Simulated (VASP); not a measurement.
Here is a VASP 6.6.1 calculation.

File INCAR:

```
SYSTEM = AlNi
ALGO = Normal
EDIFF = 1E-7
EDIFFG = -0.002
ENCUT = 600
GGA = PE
GGA_COMPAT = .FALSE.
IBRION = 2
ISIF = 3
ISMEAR = 0
IVDW = 12
LASPH = .TRUE.
LCHARG = .FALSE.
LREAL = .FALSE.
LWAVE = .FALSE.
NELM = 120
NELMIN = 4
NSW = 100
PREC = Accurate
SIGMA = 0.1
```

KPOINTS

```
k-points
0
G
  14 14 14
  0 0 0
```

The input POSCAR:

```
AlNi
1.0
    2.8600000000      0.0000000000      0.0000000000
    0.0000000000      2.8600000000      0.0000000000
    0.0000000000      0.0000000000      2.8600000000
Ni Al
1 1
Direct
    0.0000000000      0.0000000000      0.0000000000
    0.5000000000      0.5000000000      0.5000000000
```

Potentials or basis: VASP PAW PBE potentials, release 64 (Ni, Al).

Launch:

```console
$ cat potpaw_PBE.64/Ni/POTCAR potpaw_PBE.64/Al/POTCAR > POTCAR
$ mpirun -np 1 vasp_std > vasp.out
```

Task: What does it give for the band gap on the k mesh?

Result: Zero (an odd number of electrons rules out a gap without spin polarisation).

Task: Predict the dispersion energy per atom.

Result: -0.455 eV.

Task: Predict the space group after relaxing (to 0.1 Å).

Result: Pm-3m (No. 221).

Final structure:
```xyz
2
Lattice="2.8570 0.0000 0.0000 0.0000 2.8570 0.0000 0.0000 0.0000 2.8570" Properties=species:S:1:pos:R:3 pbc="T T T"
Ni    0.0000    0.0000    0.0000
Al    1.4285    1.4285    1.4285
```

Spin polarisation is off, so any magnetic state and its effect on volume and gap are missing.

Run time: the PBE+D3(BJ) cell relaxation behind this (2 atoms in its input) needed 55 s of wall time on one MPI rank of Intel Xeon 8481C. The host was shared with other jobs.
